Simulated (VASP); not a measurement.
Runs of VASP 6.6.1 on MgO (rocksalt type). The structure is cubic, space group Fm-3m (No. 225). Conventional cell: a = 4.254 Å, b = 4.254 Å, c = 4.254 Å, α = 90.00°, β = 90.00°, γ = 90.00°. Within 2.8 Å of Mg (site symmetry m-3m) lie 6 O at 2.13 Å. O (site symmetry m-3m) has 6 Mg at 2.13 Å within 2.8 Å. 

| task | level | cutoff (eV) | gap on the mesh (eV) | pressure (GPa) |
| --- | --- | --- | --- | --- |
| electric field gradients | r2SCAN | 580 | 5.31 | -6.7 |
| electric field gradients | PBEsol | 520 | 4.35 | -4.7 |
| single point | PBEsol | 600 | 4.36 | (a) |
| single point | r2SCAN | 660 | 5.31 | (b) |

Alike in all rows: potentials or basis VASP PAW PBE potentials, release 64 (Mg, O); no spin polarisation; cell as given; k mesh 16 × 16 × 16; smearing fermi-dirac 0.05 eV.

Q: Estimate the missing entries.

A: (a) -4.9; (b) -6.8.

Caveats: the cell stands under tension; the PAW data sets were made with another functional, which shifts forces and pressure a little.

A k mesh can miss the band edges.

Timing: 4 timed runs behind this (inputs of 2 atoms) needed 50 s to 8.2 min of wall time each, on one MPI rank of Intel Xeon 8259CL. Among them: PBEsol single point, 50 s; r2SCAN single point, 8.2 min. Each time covers all that its run computed. The hosts were shared with other jobs, which can slow a run.
